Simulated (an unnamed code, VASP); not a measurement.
Co: VASP beside the unnamed code

The input INCAR:

```
SYSTEM = Co
ALGO = Normal
EDIFF = 1E-6
ENCUT = 520
GGA = CA
ISIF = 2
ISMEAR = -1
ISPIN = 2
LASPH = .TRUE.
LCHARG = .FALSE.
LMAXMIX = 4
LORBIT = 11
LREAL = .FALSE.
LWAVE = .FALSE.
MAGMOM = 1.546
NBANDS = 14
NELM = 150
PREC = Accurate
SIGMA = 0.05
```

Contents of KPOINTS:

```
k-points
0
G
  16 16 16
  0 0 0
```

POSCAR

```
Co
1.0
    2.3136768364      0.0000000000      0.0000000000
    0.0000000000      2.3136768364      0.0000000000
    0.0000000000      0.0000000000      2.3136768364
Co
1
Direct
    0.0000000000      0.0000000000      0.0000000000
```

Input for the unnamed code:

```yaml
crystal:
  lattice:
    - [2.3136768364, 0.0, 0.0]
    - [0.0, 2.3136768364, 0.0]
    - [0.0, 0.0, 2.3136768364]
  atoms:
    - { symbol: Co, position: [0.0, 0.0, 0.0], spin: 1.546 }
hamiltonian:
  xc: lda
  pseudopotentials:
    kind: paw
    paw:
      Co: "pseudopotentials/Co.paw"
basis:
  ecutwfc: 420
  fft_grid_basis: typed
kpoints:
  mp_grid: { grid: [16, 16, 16], shift: [0, 0, 0] }
magnetization:
  spin_polarized: true
scf:
  occupations: { method: fermi_dirac, width: 0.05 }
  lower_state_search: "off"
output:
  stress: true
  write_density: true
  write_potential: true
  elf: true
  volumetric_format: npy
```

Alike in both runs: task single point; functional LDA; k mesh 16 × 16 × 16; occupations fermi-dirac, width 0.05 eV; collinear spin.

|  | VASP | unnamed code |
| --- | --- | --- |
| version | VASP 6.6.1 | unnamed code |
| potentials or method | VASP PAW LDA potentials, release 64 (Co), cutoff 520 eV | plane waves (420 eV) with PAW, scalar-relativistic |
| valence electrons in the cell | 9 | 17 |

The unnamed code gave:

- pressure (GPa): -11.4
- net moment per atom (μB): 1.70
- size of the moment on the site where the two differ most (μB): 1.70

Which values does VASP return?

Pressure (GPa): -12.9; net moment per atom (μB): 1.63; size of the moment on the site where the two differ most (μB): 1.62.

LDA's correlation is that of Perdew and Zunger in VASP and of Perdew and Wang (1992) in the unnamed code. Site moments also hang on the region over which each program counts them. VASP's potentials hold 9 valence electrons a cell and the unnamed code's 17, so a difference there can come from the potentials and not from the codes.

Run times:

- unnamed code: 2.9 s of wall time on 2 threads of an Arm Neoverse V2.

Each run was timed once on a host shared with other jobs, which can slow it. A run may also have computed things that aren't shown. The unnamed code was a development build. These times show the scale of the cost.
